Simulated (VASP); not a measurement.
# Ga4As3P (I-42m) in VASP: further runs, part 2 of 2

VASP 6.6.1. The steps go on from the part before.

### Step 4. Single point, PBE (22.26 Å³/atom)

This run uses another cell than the first one, of 22.26 Å³/atom.

INCAR

```
SYSTEM = Ga4As3P
ALGO = Normal
EDIFF = 1E-6
ENCUT = 520
GGA = PE
ISIF = 2
ISMEAR = 0
LASPH = .TRUE.
LCHARG = .FALSE.
LREAL = .FALSE.
LWAVE = .FALSE.
NBANDS = 46
NELM = 80
PREC = Accurate
SIGMA = 0.01
```

KPOINTS

```
k-points
0
G
  6 6 6
  0 0 0
```

POSCAR

```
Ga4As3P
1.0
   -2.8131374008      2.8131374008      5.6250477983
    2.8131374008     -2.8131374008      5.6250477983
    2.8131374008      2.8131374008     -5.6250477983
P Ga As
1 4 3
Direct
    0.0000000000      0.0000000000      0.0000000000
    0.6338754881      0.6338754881      0.5131786185
    0.8793031304      0.3661245119      0.0000000000
    0.1206968696      0.1206968696      0.4868213815
    0.3661245119      0.8793031304      0.0000000000
    0.2500000000      0.7500000000      0.5000000000
    0.5000000000      0.5000000000      0.0000000000
    0.7500000000      0.2500000000      0.5000000000
```

Potentials or basis: VASP PAW PBE potentials, release 64 (P, Ga_d, As).

On the command line:

```bash
$ cat potpaw_PBE.64/P/POTCAR potpaw_PBE.64/Ga_d/POTCAR potpaw_PBE.64/As/POTCAR > POTCAR
$ mpirun -np 1 vasp_std > vasp.out
```

OUTCAR:

```text
SYSTEM = Ga4As3P
   EDIFF = 1E-6
   ENCUT = 520
   GGA = PE
   ISIF = 2
   ISMEAR = 0
   LASPH = .TRUE.
   LREAL = .FALSE.
   NELM = 80
   PREC = Accurate

 ion  position               nearest neighbor table
   1  0.000  0.000  0.000-   2 2.38   3 2.38   4 2.38   5 2.38
   2  0.634  0.634  0.513-   1 2.38   6 2.45   8 2.45   7 2.46
   3  0.879  0.366  0.000-   1 2.38   6 2.45   8 2.45   7 2.46
   4  0.121  0.121  0.487-   1 2.38   6 2.45   8 2.45   7 2.46
   5  0.366  0.879  0.000-   1 2.38   8 2.45   6 2.45   7 2.46
   6  0.250  0.750  0.500-   2 2.45   4 2.45   5 2.45   3 2.45
   7  0.500  0.500  0.000-   2 2.46   3 2.46   5 2.46   4 2.46
   8  0.750  0.250  0.500-   2 2.45   3 2.45   4 2.45   5 2.45

  LATTYP: Found a body centered tetragonal cell.
 ALAT       =     5.6262748016
 C/A-ratio  =     1.9995638310

  Lattice vectors:

 A1 = (  -2.8131374008,   2.8131374008,   5.6250477983)
 A2 = (   2.8131374008,  -2.8131374008,   5.6250477983)
 A3 = (   2.8131374008,   2.8131374008,  -5.6250477983)

Analysis of symmetry for initial positions (statically):
[... 191 lines left out ...]
 Fermi energy:         4.0353398213

 k-point     1 :       0.0000    0.0000    0.0000
  band No.  band energies     occupation
      1     -10.8499      2.00000
      2     -10.8378      2.00000
      3     -10.8346      2.00000
      4     -10.7423      2.00000
      5     -10.7423      2.00000
      6     -10.7423      2.00000
[... 1165 lines left out ...]
     45       8.4324      0.00000
     46       9.0913      0.00000

 [... further k-points ...]

------------------------ aborting loop because EDIFF is reached ----------------------------------------

  FORCE on cell =-STRESS in cart. coord.  units (eV):
  Direction    XX          YY          ZZ          XY          YZ          ZX
  --------------------------------------------------------------------------------------
  -------------------------------------------------------------------------------------
  Total        2.5490568      2.5490568      2.5476389      0.0000000     -0.0000000      0.0000000
  in kB       22.9362282     22.9362282     22.9234701      0.0000000     -0.0000000      0.0000000
  external PRESSURE =      22.9319755 kB  Pullay stress =       0.0000000 kB

 VOLUME and BASIS-vectors are now :
 -----------------------------------------------------------------------------
  energy-cutoff  :      520.00
  volume of cell :      178.06
      direct lattice vectors                 reciprocal lattice vectors
    -2.813137401  2.813137401  5.625047798     0.000000000  0.177737497  0.088888134
     2.813137401 -2.813137401  5.625047798     0.177737497  0.000000000  0.088888134
     2.813137401  2.813137401 -5.625047798     0.177737497  0.177737497  0.000000000

 POSITION                                       TOTAL-FORCE (eV/Angst)
 -----------------------------------------------------------------------------------
      0.00000      0.00000      0.00000         0.000000      0.000000      0.000000
      1.44364      1.44364      4.24451         0.009620      0.009620      0.013511
     -1.44364      1.44364      7.00559        -0.009620      0.009620     -0.013511
      1.36950      1.36950     -1.38054        -0.009620     -0.009620      0.013511
      1.44364     -1.44364      7.00559         0.009620     -0.009620     -0.013511
      2.81314      0.00000      2.81252        -0.000000      0.000000      0.000000
      0.00000      0.00000      5.62505         0.000000      0.000000      0.000000
      0.00000      2.81314      2.81252         0.000000      0.000000      0.000000
 -----------------------------------------------------------------------------------
    total drift:                                0.000011      0.000011      0.000004

  FREE ENERGIE OF THE ION-ELECTRON SYSTEM (eV)
  ---------------------------------------------------
  free  energy   TOTEN  =       -33.8797915184 eV

  energy  without entropy=      -33.8797915184  energy(sigma->0) =      -33.87979152
```

OSZICAR:

```text
N       E                     dE             d eps       ncg     rms          rms(c)
DAV:   1     0.634142528464E+03    0.63414E+03   -0.32579E+04  2984   0.223E+03
DAV:   2     0.699412544173E+02   -0.56420E+03   -0.54175E+03  2896   0.605E+02
DAV:   3    -0.283332487955E+02   -0.98275E+02   -0.95221E+02  3192   0.172E+02
DAV:   4    -0.344463829291E+02   -0.61131E+01   -0.60715E+01  3486   0.427E+01
DAV:   5    -0.346106302190E+02   -0.16425E+00   -0.16406E+00  3310   0.707E+00    0.656E+00
DAV:   6    -0.339466690298E+02    0.66396E+00   -0.12434E+00  4058   0.118E+01    0.378E+00
DAV:   7    -0.338753833907E+02    0.71286E-01   -0.63712E-01  3148   0.316E+00    0.146E+00
DAV:   8    -0.338793833870E+02   -0.40000E-02   -0.11985E-01  3460   0.342E+00    0.289E-01
DAV:   9    -0.338790367238E+02    0.34666E-03   -0.18209E-02  3586   0.169E+00    0.879E-02
DAV:  10    -0.338795146539E+02   -0.47793E-03   -0.31287E-03  3076   0.401E-01    0.425E-02
DAV:  11    -0.338797331157E+02   -0.21846E-03   -0.56252E-04  3412   0.169E-01    0.281E-02
DAV:  12    -0.338797814843E+02   -0.48369E-04   -0.98550E-05  3644   0.566E-02    0.112E-02
DAV:  13    -0.338797913297E+02   -0.98454E-05   -0.21528E-05  3034   0.202E-02    0.491E-03
DAV:  14    -0.338797915184E+02   -0.18878E-06   -0.48605E-07  2336   0.532E-03
   1 F= -.33879792E+02 E0= -.33879792E+02  d E =-.273684E-14
```

stdout:

```text
POSCAR found type information on POSCAR P GaAs
 POSCAR found :  3 types and       8 ions
 scaLAPACK will be used
 LDA part: xc-table for (Slater+PW92), standard interpolation
 POSCAR, INCAR and KPOINTS ok, starting setup
 FFT: planning ... GRIDC
 FFT: planning ... GRID_SOFT
 FFT: planning ... GRID
 WAVECAR not read
 entering main loop
```

Run time: 4.4 min. Hardware: 1 thread of Intel Xeon Platinum 8488C (Sapphire Rapids), shared host; peak memory 0.53 GiB.

Results:

* Free energy: -33.8798 eV
* Pressure: 2.3 GPa
* Largest force: 0.019 eV/Å
* Band gap on the k mesh: 0.73 eV

Forces on the atoms (eV/Å):
```
P    0.000  0.000  0.000
Ga   0.010  0.010  0.014
Ga  -0.010  0.010 -0.014
Ga  -0.010 -0.010  0.014
Ga   0.010 -0.010 -0.014
As   0.000  0.000  0.000
As   0.000  0.000  0.000
As   0.000  0.000  0.000
```

Caveat: semilocal functionals underestimate gaps, and a narrow one can read as zero.

### Step 5. The runs side by side

```csv
cell,gap on the mesh (eV),pressure (GPa),largest force (eV/Å)
"a = 6.818 Å, angles 131.8, 131.8, 70.5°, 8 atoms, atomic positions A",0.97,4.8,0.03
"a = 6.872 Å, angles 131.8, 131.8, 70.5°, 8 atoms, atomic positions B",0.79,2.9,0.06
"a = 6.890 Å, angles 131.8, 131.8, 70.5°, 8 atoms, atomic positions A",0.73,2.3,0.02
```

Alike in all rows: task single point; level PBE; potentials or basis VASP PAW PBE potentials, release 64 (P, Ga_d, As); no spin polarisation; k mesh 6 × 6 × 6; cutoff (eV) 520; smearing gaussian 0.01 eV.

Caveats: semilocal functionals underestimate gaps, and a narrow one can read as zero (at least some runs); the cell stands under pressure (at least some runs).

Total energies depend on the potentials used, so only differences within one code and one set of settings carry meaning.
